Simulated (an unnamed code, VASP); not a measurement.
# Ge in VASP and in the unnamed code

```
Ge
1.0
     0.00000    2.83743    2.83743
     2.83743    0.00000    2.83743
     2.83743    2.83743    0.00000
Ge
2
Direct
  0.50000 0.50000 0.50000
  0.75000 0.75000 0.75000
```

Alike in both runs: task relaxation of cell and atoms; functional r2SCAN; k mesh 12 × 12 × 12; occupations gaussian, width 0.02 eV; no spin polarisation.

|  | VASP | unnamed code |
| --- | --- | --- |
| version | VASP 6.6.1 | unnamed code |
| potentials or method | VASP PAW PBE potentials, release 64 (Ge_d) | scalar-relativistic, plane waves, PAW |
| plane-wave cutoff (eV) | 600 | 500 |
| valence electrons in the cell | 28 | 28 |

The unnamed code gave:

```
gap on the k mesh at the Fermi level, each at its own relaxed structure (eV)  : 0.36
relaxed volume (Å³/atom)                                                      : 22.84
relaxed length of the cell vector where the two differ most in proportion (Å) : 4.013
```

Question: Estimate VASP's values.

Answer: gap on the k mesh at the Fermi level, each at its own relaxed structure (eV): 0.31; relaxed volume (Å³/atom): 22.87; relaxed length of the cell vector where the two differ most in proportion (Å): 4.014.

VASP's potentials were made for PBE, not for r2SCAN.

Run times:

- unnamed code: 12 s of wall time on 1 thread of an Intel Xeon Platinum 8375C (Ice Lake), started by `dft run input.yaml --threads 1 --pin off --max-ram 2560MiB --backend cpu --events-out ev --progress --plain --runs-dir out`.

Each run was timed once on a host shared with other jobs, which can slow it. The unnamed code's time covers its whole relaxation, of 2 steps. The unnamed code was a development build. These times show the scale of the cost.
